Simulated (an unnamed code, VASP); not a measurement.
One calculation of GeBiO4, two programs

The input INCAR:

```
  PREC = Accurate
  ENCUT = 1340
  EDIFF = 1E-7
  ISMEAR = 0
  SIGMA = 0.1
  LREAL = F
  LASPH = T
  NELM = 120
  ALGO = Normal
  ISIF = 3
  LWAVE = F
  LCHARG = F
  GGA = PE
  IBRION = 2
  NSW = 90
  EDIFFG = -0.04
  GGA_COMPAT = F
  NELMIN = 4
```

KPOINTS

```
regular mesh
0
Gamma
  6 6 4
```

POSCAR

```
GeBiO4
1.0
    3.4388794800      0.0000000000      0.0000000000
    0.0000000000      3.4388794800      0.0000000000
    0.0000000000      0.0000000000      5.9273812400
Ge Bi O
1 1 4
Direct
    0.5000000000      0.5000000000      0.5000000000
    0.0000000000      0.0000000000      0.0000000000
    0.5000000000      0.0000000000      0.0000000000
    0.0000000000      0.5000000000      0.0000000000
    0.0000000000      0.0000000000      0.2770000100
    0.0000000000      0.0000000000      0.7229999900
```

Input for the unnamed code:

```yaml
crystal:
  lattice:
    - [3.43887948, 0.0, 0.0]
    - [0.0, 3.43887948, 0.0]
    - [0.0, 0.0, 5.92738124]
  atoms:
    - { symbol: Ge, position: [0.5, 0.5, 0.5] }
    - { symbol: Bi, position: [0.0, 0.0, 0.0] }
    - { symbol: O, position: [0.5, 0.0, 0.0] }
    - { symbol: O, position: [0.0, 0.5, 0.0] }
    - { symbol: O, position: [0.0, 0.0, 0.27700001] }
    - { symbol: O, position: [0.0, 0.0, 0.72299999] }
basis:
  ecutwfc: 420
kpoints:
  mp_grid: { grid: [6, 6, 4] }
hamiltonian:
  xc: pbe
scf:
  occupations: { method: gaussian, width: 0.1 }
  lower_state_search: "off"
output:
  forces: true
  stress: true
  eigenvalues: true
relax:
  adjacent_minimum: "off"
  f_tol: 0.04
  max_steps: 70
  cell: { stress_tol: 0.4 }
```

Change from the starting cell: species swapped into the RbAlF4 type (P4/mmm, No. 123).

Alike in both runs: task relaxation of cell and atoms; functional PBE; k mesh 6 × 6 × 4; occupations gaussian, width 0.1 eV; no spin polarisation.

|  | VASP | unnamed code |
| --- | --- | --- |
| version | VASP 6.6.1 | unnamed code |
| potentials or method | VASP PAW PBE potentials, release 64 (Ge_d, Bi_d, O_h) | scalar-relativistic, plane waves, PAW |
| plane-wave cutoff (eV) | 1340 | 420 |
| valence electrons in the cell | 53 | 53 |

```tsv
	VASP	unnamed code	unnamed code less VASP
gap on the k mesh at the Fermi level, each at its own relaxed structure (eV)	none	none	-
relaxed volume (Å³/atom)	17.48	16.88	-0.602
relaxed length of the cell vector where the two differ most in proportion (Å)	4.071	4.007	-0.0640
```

A gap of «none» marks a metal or a gap that the smearing closes.

Neither program's run includes spin-orbit coupling. Noted on VASP's run: the volume moved by over 15 %.

Run times:

|  | unnamed code | VASP |
| --- | --- | --- |
| wall time | 78 s | not given |
| run on | 1 thread | 1 core |
| processor | Arm Neoverse V1 | Intel Xeon Platinum 8259CL (Skylake/Cascade Lake) |
| launch command | `dft run input.yaml --threads 1 --pin off --max-ram 2560MiB --backend cpu --events-out ev --progress --plain --runs-dir out` | `mpirun -np 1 vasp_std > vasp.out` |

Each run was timed once on a host shared with other jobs, which can slow it. The unnamed code's time covers its whole relaxation, of 13 steps. The unnamed code was a development build.
